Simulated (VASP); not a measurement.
# Al5P2 (Pmmm) in VASP: single point with PBE

Aim: the single point of Al5P2 with PBE.

All numbers are computed with VASP 6.6.1; they aren't measurements. Logs are shortened: lines on timing, memory, paths and dates and some standing lists are left out, and cuts for length are marked.

## 1. The cell of the first run

It takes space group Pmmm (No. 47, orthorhombic). Conventional cell: a = 4.772 Å, b = 4.976 Å, c = 5.307 Å, α = 90.00°, β = 90.00°, γ = 90.00°. Within 3.5 Å of Al (site symmetry mm2) lie 8 Al at 2.65 to 3.00 Å and 2 P at 2.73 Å. Al (site symmetry m2m) has 6 Al at 2.47 to 3.00 Å and 4 P at 2.93 Å within 3.3 Å. Within 3.2 Å of Al (site symmetry mmm) lie 2 P at 2.39 Å and 4 Al at 2.82 Å. Within 3.3 Å of P (site symmetry mmm) lie 2 P at 2.49 Å and 8 Al at 2.73 to 2.93 Å. P (site symmetry mmm) has 6 Al at 2.39 to 2.93 Å and 2 P at 2.49 Å within 3.2 Å.

The cell was generated, and may not be a known phase.

## 2. Single point, PBE

Contents of INCAR:

```
  PREC = Accurate
  ENCUT = 500
  EDIFF = 1E-6
  ISMEAR = 0
  SIGMA = 0.2
  LREAL = False
  LASPH = True
  NELM = 120
  ALGO = Normal
  ISIF = 2
  LWAVE = False
  LCHARG = False
  GGA = PE
  NBANDS = 22
  GGA_COMPAT = False
```

Contents of KPOINTS:

```
regular mesh
0
Gamma
  4 3 3
```

Contents of POSCAR:

```
Al5P2
1.0
    4.7715687061      0.0000000000      0.0000000000
    0.0000000000      4.9756311157      0.0000000000
    0.0000000000      0.0000000000      5.3072773038
Al P
5 2
Direct
    0.5000000000      0.5000000000      0.2506687669
    0.5000000000      0.5000000000      0.7493312331
    0.0000000000      0.2483208006      0.5000000000
    0.0000000000      0.7516791994      0.5000000000
    0.5000000000      0.0000000000      0.0000000000
    0.0000000000      0.5000000000      0.0000000000
    0.0000000000      0.0000000000      0.0000000000
```

Potentials or basis: VASP PAW PBE potentials, release 64 (Al, P).

On the command line:

```console
cat potpaw_PBE.64/Al/POTCAR potpaw_PBE.64/P/POTCAR > POTCAR
mpirun -np 1 vasp_std > vasp.out
```

OUTCAR:

```text
PREC = Accurate
   ENCUT = 500
   EDIFF = 1E-6
   ISMEAR = 0
   LREAL = False
   LASPH = True
   NELM = 120
   ISIF = 2
   GGA = PE

 ion  position               nearest neighbor table
   1  0.500  0.500  0.251-   2 2.65   2 2.66   6 2.73   6 2.73   5 2.82   5 2.82   4 3.00   3 3.00
                             4 3.00   3 3.00
   2  0.500  0.500  0.749-   1 2.65   1 2.66   6 2.73   6 2.73   5 2.82   5 2.82   3 3.00   3 3.00
                             4 3.00   4 3.00
   3  0.000  0.248  0.500-   4 2.47   4 2.50   7 2.93   7 2.93   6 2.93   6 2.93   2 3.00   1 3.00
                             1 3.00   2 3.00
   4  0.000  0.752  0.500-   3 2.47   3 2.50   7 2.93   7 2.93   6 2.93   6 2.93   1 3.00   2 3.00
                             1 3.00   2 3.00
   5  0.500  0.000  0.000-   7 2.39   7 2.39   1 2.82   1 2.82   2 2.82   2 2.82
   6  0.000  0.500  0.000-   7 2.49   7 2.49   1 2.73   2 2.73   1 2.73   2 2.73   4 2.93   4 2.93
                             3 2.93   3 2.93
   7  0.000  0.000  0.000-   5 2.39   5 2.39   6 2.49   6 2.49   3 2.93   4 2.93   3 2.93   4 2.93

  LATTYP: Found a simple orthorhombic cell.
 ALAT       =     4.7715687061
 B/A-ratio  =     1.0427663148
 C/A-ratio  =     1.1122709597

  Lattice vectors:

 A1 = (   4.7715687061,   0.0000000000,   0.0000000000)
 A2 = (   0.0000000000,   4.9756311157,   0.0000000000)
 A3 = (   0.0000000000,   0.0000000000,   5.3072773038)

Analysis of symmetry for initial positions (statically):
=====================================================================
 Subroutine PRICEL returns:
 Original cell was already a primitive cell.

 Routine SETGRP: Setting up the symmetry group for a
 simple orthorhombic supercell.

 Subroutine GETGRP returns: Found  8 space group operations
 (whereof  8 operations were pure point group operations)
 out of a pool of  8 trial point group operations.

The static configuration has the point symmetry D_2h.

Analysis of symmetry for dynamics (positions and initial velocities):
=====================================================================
 Subroutine PRICEL returns:
 Original cell was already a primitive cell.

 Routine SETGRP: Setting up the symmetry group for a
 simple orthorhombic supercell.

 Subroutine GETGRP returns: Found  8 space group operations
 (whereof  8 operations were pure point group operations)
 out of a pool of  8 trial point group operations.

The dynamic configuration has the point symmetry D_2h.

 Subroutine INISYM returns: Found  8 space group operations
 (whereof  8 operations are pure point group operations),
 and found     1 'primitive' translations

----------------------------------------------------------------------------------------

                                     Primitive cell

  volume of cell :     126.0031

  direct lattice vectors                    reciprocal lattice vectors
     4.771568706  0.000000000  0.000000000     0.209574683  0.000000000  0.000000000
     0.000000000  4.975631116  0.000000000     0.000000000  0.200979529  0.000000000
     0.000000000  0.000000000  5.307277304     0.000000000  0.000000000  0.188420530

  length of vectors
     4.771568706  4.975631116  5.307277304     0.209574683  0.200979529  0.188420530

  position of ions in fractional coordinates (direct lattice)
     0.500000000  0.500000000  0.250668767
     0.500000000  0.500000000  0.749331233
     0.000000000  0.248320801  0.500000000
     0.000000000  0.751679199  0.500000000
     0.500000000  0.000000000  0.000000000
     0.000000000  0.500000000  0.000000000
     0.000000000  0.000000000  0.000000000

  ion indices of the primitive-cell ions
   primitive index   ion index
                 1           1
                 2           2
                 3           3
                 4           4
                 5           5
                 6           6
                 7           7

----------------------------------------------------------------------------------------

 KPOINTS: regular mesh

Automatic generation of k-mesh.
 Grid dimensions read from file:
 generate k-points for:    4    3    3

 Generating k-lattice:

  Cartesian coordinates                     Fractional coordinates (reciprocal lattice)
     0.052393671  0.000000000  0.000000000     0.250000000  0.000000000  0.000000000
     0.000000000  0.066993176  0.000000000     0.000000000  0.333333333  0.000000000
     0.000000000  0.000000000  0.062806843     0.000000000  0.000000000  0.333333333

  Length of vectors
     0.052393671  0.066993176  0.062806843

  Shift w.r.t. Gamma in fractional coordinates (k-lattice)
     0.000000000  0.000000000  0.000000000

 Subroutine IBZKPT returns following result:
 ===========================================

 Found     12 irreducible k-points:

 Following reciprocal coordinates:
            Coordinates               Weight
  0.000000  0.000000  0.000000      1.000000
  0.250000  0.000000  0.000000      2.000000
  0.500000  0.000000  0.000000      1.000000
  0.000000  0.333333  0.000000      2.000000
  0.250000  0.333333  0.000000      4.000000
  0.500000  0.333333  0.000000      2.000000
  0.000000  0.000000  0.333333      2.000000
  0.250000  0.000000  0.333333      4.000000
  0.500000  0.000000  0.333333      2.000000
  0.000000  0.333333  0.333333      4.000000
  0.250000  0.333333  0.333333      8.000000
  0.500000  0.333333  0.333333      4.000000
   k-points           NKPTS =     12   k-points in BZ     NKDIM =     12   number of bands    NBANDS=     22
   number of dos      NEDOS =    301   number of ions     NIONS =      7
   total plane-waves  NPLWV =  51840
   dimension x,y,z NGX =    36 NGY =   36 NGZ =   40
   dimension x,y,z NGXF=    72 NGYF=   72 NGZF=   80
   ions per type =               5   2
   NGX,Y,Z   is equivalent  to a cutoff of  12.54, 12.03, 12.53 a.u.
   NGXF,Y,Z  is equivalent  to a cutoff of  25.09, 24.06, 25.06 a.u.
 SYSTEM =  unknown system
   PREC   = accura    normal or accurate (medium, high low for compatibility)
   ISTART =      0    job   : 0-new  1-cont  2-samecut
   ICHARG =      2    charge: 1-file 2-atom 10-const
   ISPIN  =      1    spin polarized calculation?
   LNONCOLLINEAR =      F non collinear calculations
   LSORBIT =      F    spin-orbit coupling
   LASPH  =      T    aspherical Exc in radial PAW
   ENCUT  =  500.0 eV  36.75 Ry    6.06 a.u.   8.70  9.07  9.68*2*pi/ulx,y,z
   NELM   =    120;   NELMIN=  2; NELMDL= -5     # of ELM steps
   EDIFF  = 0.1E-05   stopping-criterion for ELM
   LREAL  =      F    real-space projection
   EDIFFG = 0.1E-04   stopping-criterion for IOM
   NSW    =      0    number of steps for IOM
   IBRION =     -1    ionic relax: 0-MD 1-quasi-New 2-CG
   NFREE  =      0    steps in history (QN), initial steepest desc. (CG)
   ISIF   =      2    stress and relaxation
   ISYM   =      2    0-nonsym 1-usesym 2-fastsym
   POTIM  = 0.5000    time-step for ionic-motion
   TEBEG  =    0.0;   TEEND  =   0.0 temperature during run
   PSTRESS=    0.0 pullay stress
   NELECT =      25.0000    total number of electrons
   NUPDOWN=      -1.0000    fix difference up-down
   EMIN   =  10.00;   EMAX   =-10.00  energy-range for DOS
   EFERMI =   0.00;   METHOD = LEGACY
   ISMEAR =     0;   SIGMA  =   0.20  broadening in eV -4-tet -1-fermi 0-gaus
   EFERMI_NEDOS =   21; number of points for ismear=-14 and -15
   IALGO  =     38    algorithm
   IMIX   =      4    mixing-type and parameters
     AMIX     =   0.40;   BMIX     =  1.00
     AMIX_MAG =   1.60;   BMIX_MAG =  1.00
  volume/ion in A,a.u.               =      18.00       121.47
  Fermi-wavevector in a.u.,A,eV,Ry     =   0.954834  1.804374 12.404535  0.911708
  Thomas-Fermi vector in A             =   2.083617
   LORBIT       =      0    0 simple, 1 ext, 2 COOP (PROOUT), +10 PAW based schemes
   GGA     = PE    functional components
   LHFCALC =     F    Hartree Fock is set to
   AEXX    =    0.0000 exact exchange contribution
   IVDW    =     0    specifies the selected vdW correction
   LEPSILON=     F    determine dielectric tensor
   LRPA    =     F    only Hartree local field effects (RPA)
 non-spin polarized calculation
 Gauss-broadening in eV      SIGMA  =   0.20
  energy-cutoff  :      500.00
  volume of cell :      126.00
 maximum number of plane-waves:      3210
 NGX is ok and might be reduce to    36

 number of electron      25.0000000 magnetization

 Free energy of the ion-electron system (eV)
  ---------------------------------------------------
  ext. energy  EPLUGINS =         0.00000000
  ---------------------------------------------------
  free energy    TOTEN  =       -28.30461142 eV

  energy without entropy =      -28.24132420  energy(sigma->0) =      -28.27296781

 E-fermi :   7.1076     XC(G=0):  -9.9288

 val. band max:        7.0139160912   @ k =   0.2500   0.3333   0.3333
 cond. band min:       7.1097004923   @ k =   0.0000   0.0000   0.0000
 fundamental gap:      0.0957844010
 Fermi energy:         7.1075566187

 k-point     1 :       0.0000    0.0000    0.0000
  band No.  band energies     occupation
      1      -6.4320      2.00000
      2      -1.8233      2.00000
      3      -0.1888      2.00000
      4       0.3954      2.00000
      5       0.7462      2.00000
      6       1.2438      2.00000
[... 14 lines left out ...]
     21      12.6579      0.00000
     22      12.8300      0.00000

 k-point     2 :       0.2500    0.0000    0.0000
  band No.  band energies     occupation
      1      -6.2521      2.00000
      2      -1.6932      2.00000
      3      -1.1394      2.00000
      4       0.5296      2.00000
      5       0.5738      2.00000
      6       0.9952      2.00000
[... 14 lines left out ...]
     21      11.4257      0.00000
     22      11.5859      0.00000
[... 223 lines left out ...]
     21      11.5094      0.00000
     22      12.2652      0.00000

 k-point    12 :       0.5000    0.3333    0.3333
  band No.  band energies     occupation
      1      -5.2796      2.00000
      2      -3.4709      2.00000
      3      -1.1247      2.00000
      4      -0.4398      2.00000
      5       0.7617      2.00000
      6       1.3921      2.00000
[... 14 lines left out ...]
     21      11.5650      0.00000
     22      12.0969      0.00000

------------------------ aborting loop because EDIFF is reached ----------------------------------------

  FORCE on cell =-STRESS in cart. coord.  units (eV):
  Direction    XX          YY          ZZ          XY          YZ          ZX
  --------------------------------------------------------------------------------------
  -------------------------------------------------------------------------------------
  Total        0.0464882     -0.0448832     -0.0605133      0.0000000      0.0000000      0.0000000
  in kB        0.5911154     -0.5707072     -0.7694497      0.0000000      0.0000000      0.0000000
  external PRESSURE =      -0.2496805 kB  Pullay stress =       0.0000000 kB

 VOLUME and BASIS-vectors are now :
 -----------------------------------------------------------------------------
  energy-cutoff  :      500.00
  volume of cell :      126.00
      direct lattice vectors                 reciprocal lattice vectors
     4.771568706  0.000000000  0.000000000     0.209574683  0.000000000  0.000000000
     0.000000000  4.975631116  0.000000000     0.000000000  0.200979529  0.000000000
     0.000000000  0.000000000  5.307277304     0.000000000  0.000000000  0.188420530

 POSITION                                       TOTAL-FORCE (eV/Angst)
 -----------------------------------------------------------------------------------
      2.38578      2.48782      1.33037         0.000000      0.000000      0.006130
      2.38578      2.48782      3.97691         0.000000      0.000000     -0.006130
      0.00000      1.23555      2.65364         0.000000      0.008904      0.000000
      0.00000      3.74008      2.65364         0.000000     -0.008904     -0.000000
      2.38578      0.00000      0.00000         0.000000      0.000000      0.000000
      0.00000      2.48782      0.00000         0.000000      0.000000      0.000000
      0.00000      0.00000      0.00000         0.000000      0.000000      0.000000
 -----------------------------------------------------------------------------------
    total drift:                               -0.000000      0.000000     -0.000000

  FREE ENERGIE OF THE ION-ELECTRON SYSTEM (eV)
  ---------------------------------------------------
  free  energy   TOTEN  =       -28.3046114186 eV

  energy  without entropy=      -28.2413242013  energy(sigma->0) =      -28.27296781
```

Run time: 30 s. Hardware: 1 thread of AMD EPYC (Zen 4), shared host; peak memory 0.19 GiB.

Results:

```
Free energy            : -28.3046 eV
Pressure               : 0.0 GPa
Largest force          : 0.009 eV/Å
Band gap on the k mesh : zero (an odd number of electrons rules out a gap without spin polarisation)
```

Forces on the atoms (eV/Å):
```
Al   0.000  0.000  0.006
Al   0.000  0.000 -0.006
Al   0.000  0.009  0.000
Al   0.000 -0.009  0.000
Al   0.000  0.000  0.000
P    0.000  0.000  0.000
P    0.000  0.000  0.000
```

Caveat: the k points lie up to 0.42 Å⁻¹ apart, too coarse for converged energies and pressures of a metal.

The gap in the log of VASP goes by the Fermi energy; the results here count the filled bands.